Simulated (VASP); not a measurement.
CdGa2O2:

```
Cd Ga O
1.0
     3.35000    0.00000    0.00000
    -1.67500    2.90119    0.00000
     0.00000    0.00000    7.77000
Cd Ga O
1 2 2
Direct
  0.00000 0.00000 0.00000
  0.33333 0.66667 0.67000
  0.66667 0.33333 0.33000
  0.66667 0.33333 0.83000
  0.33333 0.66667 0.17000
```

- Program: VASP 6.6.1
- Task: relaxation of cell and atoms
- Functional: PBE
- Potentials or basis: VASP PAW PBE potentials, release 64 (Cd, Ga_d, O)
- Cutoff: 600 eV
- k mesh: 4 × 4 × 2
- Occupations: gaussian, width 0.15 eV
- Spin: no spin polarisation

At the start: pressure 4.3 GPa; volume 15.10 Å³/atom.

Task: Where does the relaxation end?

Result: Over 7 steps the energy falls by 33.4 meV/atom and the volume is 15.33 Å³/atom (+1.5 %); space group P-3m1 (No. 164, to 0.1 Å) before and after.

The path:
```csv
step,energy change (eV),largest force (eV/Å),pressure (GPa),volume (Å³)
1,0.0000,0.7159,4.26,75.52
2,-0.1020,0.1506,-1.74,79.97
3,-0.1023,0.1517,-1.45,79.72
4,-0.1360,0.1461,-1.08,78.89
5,-0.1637,0.1443,-0.38,77.33
6,-0.1640,0.1629,-0.29,77.14
7,-0.1670,0.0159,0.43,76.65
```

Final structure:
```
Cd Ga O
1.0
     3.26129    0.00000    0.00000
    -1.63064    2.82436    0.00000
     0.00000    0.00000    8.32201
Cd Ga O
1 2 2
Direct
  0.00000 0.00000 0.00000
  0.33333 0.66667 0.66351
  0.66667 0.33333 0.33649
  0.66667 0.33333 0.82459
  0.33333 0.66667 0.17541
```

Caveat: the k points lie up to 0.56 Å⁻¹ apart in the final cell.

Run time: the PBE cell relaxation behind this (5 atoms in its input) took 2.5 min on one MPI rank of Intel Xeon (Emerald Rapids). Command: `mpirun -np 1 vasp_std > vasp.out`. The host was shared, so the time is rough.
